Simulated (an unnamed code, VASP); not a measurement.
One calculation of Cr, two programs

INCAR

```
SYSTEM = Cr
ALGO = Normal ; EDIFF = 1E-6
ENCUT = 700 ; GGA_COMPAT = .False.
ISIF = 2 ; ISMEAR = -1
LASPH = .True. ; LCHARG = .False.
LREAL = .False. ; LWAVE = .False.
NBANDS = 21 ; NELM = 120
PREC = Accurate ; SIGMA = 0.1
```

KPOINTS

```
k-points
0
Gamma
  18 18 18
  0 0 0
```

POSCAR

```
Cr
1.0
    0.0000000000      2.4036375029      2.4036375029
    2.4036375029      0.0000000000      2.4036375029
    2.4036375029      2.4036375029      0.0000000000
Cr
2
Direct
    0.1250000000      0.1250000000      0.1250000000
    0.8750000000      0.8750000000      0.8750000000
```

Input for the unnamed code:

```yaml
crystal:
  lattice:
    - [0.0, 2.4036375029, 2.4036375029]
    - [2.4036375029, 0.0, 2.4036375029]
    - [2.4036375029, 2.4036375029, 0.0]
  atoms:
    - { symbol: Cr, position: [0.125, 0.125, 0.125] }
    - { symbol: Cr, position: [0.875, 0.875, 0.875] }
hamiltonian:
  xc: lda
  pseudopotentials:
    kind: paw
    paw:
      Cr: "pseudopotentials/Cr.paw"
basis:
  ecutwfc: 420
  fft_grid_basis: typed
kpoints:
  mp_grid: { grid: [18, 18, 18], shift: [0, 0, 0] }
magnetization:
  spin_polarized: false
scf:
  occupations: { method: fermi_dirac, width: 0.1 }
output:
  stress: true
```

Alike in both runs: task single point; functional LDA; k mesh 18 × 18 × 18; occupations fermi-dirac, width 0.1 eV; no spin polarisation.

|  | VASP | unnamed code |
| --- | --- | --- |
| version | VASP 6.6.1 | unnamed code |
| potentials or method | VASP PAW LDA potentials, release 64 (Cr_sv) | plane waves (420 eV) with PAW, scalar-relativistic |
| plane-wave cutoff (eV) | 700 | 420 |
| valence electrons in the cell | 28 | 28 |

|  | VASP | unnamed code | unnamed code less VASP |
| --- | --- | --- | --- |
| pressure (GPa) | 12.0 | 12.1 | +0.06 |

The unnamed code warns that its potentials were made for another functional, while VASP's fit it. LDA's correlation is that of Perdew and Zunger in VASP and of Perdew and Wang (1992) in the unnamed code.
